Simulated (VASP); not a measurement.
Wanted: the native input for a VASP 6.6.1 run.

```yaml
Task: relaxation of cell and atoms
Functional: PBE
Potentials_or_basis: VASP PAW PBE potentials, release 64 (Sn_d, Sb, Te)
Cutoff: 600 eV
k_mesh: 4 × 4 × 2
Occupations: gaussian, width 0.2 eV
Spin: no spin polarisation
Dipole_correction: no
Further_INCAR_settings: ALGO = Normal; EDIFF = 1e-06; IBRION = 2; EDIFFG = -0.08; NSW = 36; ISIF = 3
```

The structure of Sn2Sb3Te lies in POSCAR:

```
Sn2Sb3Te
1.0
    4.3300000000      0.0000000000      0.0000000000
   -2.1650000000      3.7498900000      0.0000000000
    0.0000000000      0.0000000000     10.6000000000
Sn Sb Te
2 3 1
Direct
    0.6666666700      0.3333333300      0.3350000000
    0.3333333300      0.6666666700      0.6650000000
    0.3333333300      0.6666666700      0.1650000000
    0.6666666700      0.3333333300      0.8350000000
    0.0000000000      0.0000000000      0.5000000000
    0.0000000000      0.0000000000      0.0000000000
```

The input as run:

INCAR

```
SYSTEM = Sn2Sb3Te
ALGO = Normal
EDIFF = 1E-6
EDIFFG = -0.08
ENCUT = 600
GGA = PE
IBRION = 2
ISIF = 3
ISMEAR = 0
LASPH = .True.
LCHARG = .False.
LREAL = .False.
LWAVE = .False.
NELM = 60
NSW = 36
PREC = Accurate
SIGMA = 0.2
```

KPOINTS

```
k-points
0
Gamma
  4 4 2
  0 0 0
```

Potentials or basis: VASP PAW PBE potentials, release 64 (Sn_d, Sb, Te).

Command:

```console
$ cat potpaw_PBE.64/Sn_d/POTCAR potpaw_PBE.64/Sb/POTCAR potpaw_PBE.64/Te/POTCAR > POTCAR
$ mpirun -np 1 vasp_std > vasp.out
```

It gave:

The relaxed volume is 29.81 Å³/atom, the relaxed cell is a = 4.429 Å, b = 4.429 Å, c = 10.530 Å, α = 90.00°, β = 90.00°, γ = 120.00° and the space group after relaxing (to 0.1 Å) is P-3m1 (No. 164). The energy gained by relaxing is 22.1 meV/atom, the ionic steps are 5 and the pressure after relaxing is 0.2 GPa. The largest force after relaxing is 0.079 eV/Å and the band gap on the k mesh is zero (an odd number of electrons rules out a gap without spin polarisation).

Caveat: the k points lie up to 0.41 Å⁻¹ apart in the final cell, too coarse for converged energies and pressures of a metal; spin-orbit coupling is left out, which moves the levels of the heavy elements; an odd number of electrons without spin polarisation forces a metal; a magnetic or distorted state may lie lower; the relaxation stopped at a loose force limit of 0.08 eV/Å, so its end isn't a converged minimum.

Run time: 6.9 min on 1 thread of Intel(R) Xeon(R) Platinum 8259CL CPU @ 2.50GHz (Skylake/Cascade Lake) (shared host), peak memory 0.37 GiB.
